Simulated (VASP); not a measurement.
# BN in VASP: relaxation of the atoms with PBE+D3(BJ)

Aim: the relaxation of the atoms of BN with PBE+D3(BJ).

Everything below comes from runs of VASP 6.6.1. Logs are shortened: lines on timing, memory, paths and dates and some standing lists are left out, and cuts for length are marked.

**1. The cell of the first run**

The cell holds a sheet with vacuum, 8 atoms: a = 2.507 Å, b = 2.507 Å, c = 27.236 Å, α = 90.00°, β = 90.00°, γ = 120.00°.

**2. Relaxation of the atoms, PBE+D3(BJ)**

The input, INCAR:

```
SYSTEM = BN
ALGO     = Normal         ! electronic algorithm
EDIFF    = 1E-7           ! SCF threshold, eV
EDIFFG   = -0.001         ! ionic threshold
ENCUT    = 520            ! plane-wave cutoff, eV
GGA      = PE             ! functional
GGA_COMPAT= .False.      
IBRION   = 2              ! ionic algorithm
ISIF     = 2              ! what is computed and relaxed
ISMEAR   = 0              ! smearing method
IVDW     = 12             ! dispersion correction
LASPH    = .True.         ! aspherical terms in the spheres
LCHARG   = .False.        ! write CHGCAR
LREAL    = .False.        ! projectors in reciprocal space
LWAVE    = .False.        ! write WAVECAR
NELM     = 120            ! most SCF steps
NELMDL   = -8           
NELMIN   = 4            
NSW      = 80             ! ionic steps
PREC     = Accurate       ! precision mode
SIGMA    = 0.01           ! smearing width, eV
```

The input, KPOINTS:

```
k-points
0
Gamma
  12 12 1
  0 0 0
```

The input, POSCAR:

```
BN
1.0
    2.5065246344      0.0000000000      0.0000000000
   -1.2532623172      2.1707140086      0.0000000000
    0.0000000000      0.0000000000     27.2356335250
B N
4 4
Direct
    0.3333333330      0.6666666670      0.0607459411
    0.3333333330      0.6666666670      0.3037297056
    0.6666666670      0.3333333330      0.1822378234
    0.6666666670      0.3333333330      0.4252215879
    0.6666666670      0.3333333330      0.0607459411
    0.6666666670      0.3333333330      0.3037297056
    0.3333333330      0.6666666670      0.1822378234
    0.3333333330      0.6666666670      0.4252215879
```

Potentials or basis: VASP PAW PBE potentials, release 64 (B, N).

Started as:

```sh
$ cat potpaw_PBE.64/B/POTCAR potpaw_PBE.64/N/POTCAR > POTCAR
$ mpirun -np 1 vasp_std > vasp.out
```

OUTCAR:

```text
SYSTEM = BN
   EDIFF = 1E-7
   EDIFFG = -0.001
   ENCUT = 520
   GGA = PE
   IBRION = 2
   ISIF = 2
   ISMEAR = 0
   IVDW = 12
   LASPH = .True.
   LREAL = .False.
   NELM = 120
   NELMDL = -8
   NELMIN = 4
   NSW = 80
   PREC = Accurate
 IVDW          = 12

 ion  position               nearest neighbor table
   1  0.333  0.667  0.061-   5 1.45   5 1.45   5 1.45
   2  0.333  0.667  0.304-   6 1.45   6 1.45   6 1.45
   3  0.667  0.333  0.182-   7 1.45   7 1.45   7 1.45
   4  0.667  0.333  0.425-   8 1.45   8 1.45   8 1.45
   5  0.667  0.333  0.061-   1 1.45   1 1.45   1 1.45
   6  0.667  0.333  0.304-   2 1.45   2 1.45   2 1.45
   7  0.333  0.667  0.182-   3 1.45   3 1.45   3 1.45
   8  0.333  0.667  0.425-   4 1.45   4 1.45   4 1.45

  LATTYP: Found a hexagonal cell.
 ALAT       =     2.5065246344
 C/A-ratio  =    10.8658950130

  Lattice vectors:

 A1 = (   2.5065246344,   0.0000000000,   0.0000000000)
 A2 = (  -1.2532623172,   2.1707140086,   0.0000000000)
 A3 = (   0.0000000000,   0.0000000000,  27.2356335250)

Analysis of symmetry for initial positions (statically):
=====================================================================
 Subroutine PRICEL returns:
 Original cell was already a primitive cell.

 Routine SETGRP: Setting up the symmetry group for a
 hexagonal supercell.

 Subroutine GETGRP returns: Found 12 space group operations
 (whereof  6 operations were pure point group operations)
 out of a pool of 24 trial point group operations.

The static configuration has the point symmetry C_3v.
 The point group associated with its full space group is D_3d.

Analysis of symmetry for dynamics (positions and initial velocities):
=====================================================================
 Subroutine PRICEL returns:
 Original cell was already a primitive cell.

 Routine SETGRP: Setting up the symmetry group for a
 hexagonal supercell.

 Subroutine GETGRP returns: Found 12 space group operations
 (whereof  6 operations were pure point group operations)
 out of a pool of 24 trial point group operations.

The dynamic configuration has the point symmetry C_3v.
 The point group associated with its full space group is D_3d.

 Subroutine INISYM returns: Found 12 space group operations
 (whereof  6 operations are pure point group operations),
 and found     1 'primitive' translations

----------------------------------------------------------------------------------------

                                     Primitive cell

  volume of cell :     148.1877

[... 84 lines left out ...]
 SYSTEM =  BN
   PREC   = accura    normal or accurate (medium, high low for compatibility)
   ISTART =      0    job   : 0-new  1-cont  2-samecut
   ICHARG =      2    charge: 1-file 2-atom 10-const
   ISPIN  =      1    spin polarized calculation?
   LNONCOLLINEAR =      F non collinear calculations
   LSORBIT =      F    spin-orbit coupling
   LASPH  =      T    aspherical Exc in radial PAW
   ENCUT  =  520.0 eV  38.22 Ry    6.18 a.u.   4.66  4.66 50.64*2*pi/ulx,y,z
   NELM   =    120;   NELMIN=  4; NELMDL= -8     # of ELM steps
   EDIFF  = 0.1E-06   stopping-criterion for ELM
   LREAL  =      F    real-space projection
   EDIFFG = -.1E-02   stopping-criterion for IOM
   NSW    =     80    number of steps for IOM
   IBRION =      2    ionic relax: 0-MD 1-quasi-New 2-CG
   NFREE  =      1    steps in history (QN), initial steepest desc. (CG)
   ISIF   =      2    stress and relaxation
   ISYM   =      2    0-nonsym 1-usesym 2-fastsym
   POTIM  = 0.5000    time-step for ionic-motion
   TEBEG  =    0.0;   TEEND  =   0.0 temperature during run
   PSTRESS=    0.0 pullay stress
   NELECT =      32.0000    total number of electrons
   NUPDOWN=      -1.0000    fix difference up-down
   EMIN   =  10.00;   EMAX   =-10.00  energy-range for DOS
   EFERMI =   0.00;   METHOD = LEGACY
   ISMEAR =     0;   SIGMA  =   0.01  broadening in eV -4-tet -1-fermi 0-gaus
   EFERMI_NEDOS =   21; number of points for ismear=-14 and -15
   IALGO  =     38    algorithm
   IMIX   =      4    mixing-type and parameters
     AMIX     =   0.40;   BMIX     =  1.00
     AMIX_MAG =   1.60;   BMIX_MAG =  1.00
  volume/ion in A,a.u.               =      18.52       125.00
  Fermi-wavevector in a.u.,A,eV,Ry     =   0.982172  1.856036 13.125016  0.964661
  Thomas-Fermi vector in A             =   2.113234
   LORBIT       =      0    0 simple, 1 ext, 2 COOP (PROOUT), +10 PAW based schemes
   GGA     = PE    functional components
   LHFCALC =     F    Hartree Fock is set to
   AEXX    =    0.0000 exact exchange contribution
   IVDW    =    12    specifies the selected vdW correction
   LEPSILON=     F    determine dielectric tensor
   LRPA    =     F    only Hartree local field effects (RPA)
 conjugate gradient relaxation of ions
 non-spin polarized calculation
 Gauss-broadening in eV      SIGMA  =   0.01
  energy-cutoff  :      520.00
  volume of cell :      148.19
 maximum number of plane-waves:      4019
 NGX is ok and might be reduce to    20

--------------------------------------- Ionic step        1  -------------------------------------------

 number of electron      32.0000000 magnetization

 Free energy of the ion-electron system (eV)
  ---------------------------------------------------
  ext. energy  EPLUGINS =         0.00000000
  ---------------------------------------------------
  free energy    TOTEN  =       -70.32799432 eV

  energy without entropy =      -70.32799432  energy(sigma->0) =      -70.32799432

------------------------ aborting loop because EDIFF is reached ----------------------------------------

 Edisp (eV)   -0.98862

 E8    (eV) :    -0.2971
[... 123 lines left out ...]
  FREE ENERGIE OF THE ION-ELECTRON SYSTEM (eV)
  ---------------------------------------------------
  free  energy   TOTEN  =       -71.3166626561 eV

  energy  without entropy=      -71.3166626561  energy(sigma->0) =      -71.31666266

[... ionic steps 4 to 27 ...]

--------------------------------------- Ionic step       28  -------------------------------------------

 number of electron      31.9999998 magnetization

------------------------ aborting loop because EDIFF is reached ----------------------------------------
[... 87 lines left out ...]
--------------------------------------- Ionic step       30  -------------------------------------------

 number of electron      31.9999998 magnetization

 Free energy of the ion-electron system (eV)
  ---------------------------------------------------
  ext. energy  EPLUGINS =         0.00000000
  ---------------------------------------------------
  free energy    TOTEN  =       -70.33431252 eV

  energy without entropy =      -70.33431252  energy(sigma->0) =      -70.33431252

 E-fermi :  -1.8448     XC(G=0):  -5.2282

 val. band max:       -1.8938589223   @ k =   0.3333   0.3333   0.0000
 cond. band min:       2.4280013964   @ k =   0.5000   0.0000   0.0000
 fundamental gap:      4.3218603187
 Fermi energy:        -1.8447707694

 k-point     1 :       0.0000    0.0000    0.0000
  band No.  band energies     occupation
      1     -19.6612      2.00000
      2     -19.5777      2.00000
      3     -19.4891      2.00000
      4     -19.4252      2.00000
      5      -7.9272      2.00000
      6      -7.4410      2.00000
[... 484 lines left out ...]
  FREE ENERGIE OF THE ION-ELECTRON SYSTEM (eV)
  ---------------------------------------------------
  free  energy   TOTEN  =       -71.3168976761 eV

  energy  without entropy=      -71.3168976761  energy(sigma->0) =      -71.31689768

 reached required accuracy - stopping structural energy minimisation
```

CONTCAR:

```text
BN
   1.00000000000000
     2.5065246343999998    0.0000000000000000    0.0000000000000000
    -1.2532623171999999    2.1707140086000001    0.0000000000000000
     0.0000000000000000    0.0000000000000000   27.2356335250000008
  B               N
     4     4
Direct
     0.3333333329999988    0.6666666670000012    0.0596239077392265
     0.3333333329999988    0.6666666670000012    0.3039263885662715
     0.6666666670000012    0.3333333329999988    0.1820411404337285
     0.6666666670000012    0.3333333329999988    0.4263436212607733
     0.6666666670000012    0.3333333329999988    0.0595627594494742
     0.6666666670000012    0.3333333329999988    0.3039309097191272
     0.3333333329999988    0.6666666670000012    0.1820366192808726
     0.3333333329999988    0.6666666670000012    0.4264047695505255

  0.00000000E+00  0.00000000E+00  0.00000000E+00
  0.00000000E+00  0.00000000E+00  0.00000000E+00
  0.00000000E+00  0.00000000E+00  0.00000000E+00
  0.00000000E+00  0.00000000E+00  0.00000000E+00
  0.00000000E+00  0.00000000E+00  0.00000000E+00
  0.00000000E+00  0.00000000E+00  0.00000000E+00
  0.00000000E+00  0.00000000E+00  0.00000000E+00
  0.00000000E+00  0.00000000E+00  0.00000000E+00
```

It took 27 min on 1 thread of Intel Xeon 8259CL, shared host; peak memory 0.3 GiB.

Results:

```yaml
Free_energy: -71.3169 eV
Energy_gained_by_relaxing: 0.0 meV/atom
Ionic_steps: 30
Band_gap_on_the_k_mesh: 4.32 eV (least direct gap 4.67 eV)
Dispersion_energy_per_atom: -0.123 eV
```

Step by step:
```tsv
step	energy change (eV)	largest force (eV/Å)	pressure (GPa)
1	0.0000	0.0291	0.13
2	0.0000	0.0138	0.13
3	0.0000	0.0051	0.13
4	-0.0001	0.0048	0.13
5	-0.0001	0.0047	0.13
6	-0.0001	0.0043	0.13
7	-0.0001	0.0054	0.13
8	-0.0002	0.0123	0.13
9	-0.0002	0.0074	0.12
10	-0.0002	0.0054	0.12
11	-0.0002	0.0027	0.12
12	-0.0002	0.0024	0.12
13	-0.0002	0.0024	0.12
14	-0.0002	0.0024	0.12
15	-0.0002	0.0033	0.12
16	-0.0002	0.0061	0.12
17	-0.0002	0.0114	0.12
18	-0.0002	0.0221	0.12
19	-0.0002	0.0157	0.12
20	-0.0002	0.0157	0.12
21	-0.0002	0.0156	0.12
22	-0.0002	0.0155	0.12
23	-0.0002	0.0152	0.12
24	-0.0002	0.0148	0.12
25	-0.0002	0.0138	0.12
26	-0.0002	0.0118	0.12
27	-0.0003	0.0073	0.12
28	-0.0003	0.0026	0.11
29	-0.0003	0.0024	0.11
30	-0.0003	0.0010	0.11
```

Final structure:
```
B N
1.0
     2.50652    0.00000    0.00000
    -1.25326    2.17071    0.00000
     0.00000    0.00000   27.23563
B N
4 4
Direct
  0.33333 0.66667 0.05962
  0.33333 0.66667 0.30393
  0.66667 0.33333 0.18204
  0.66667 0.33333 0.42634
  0.66667 0.33333 0.05956
  0.66667 0.33333 0.30393
  0.33333 0.66667 0.18204
  0.33333 0.66667 0.42640
```
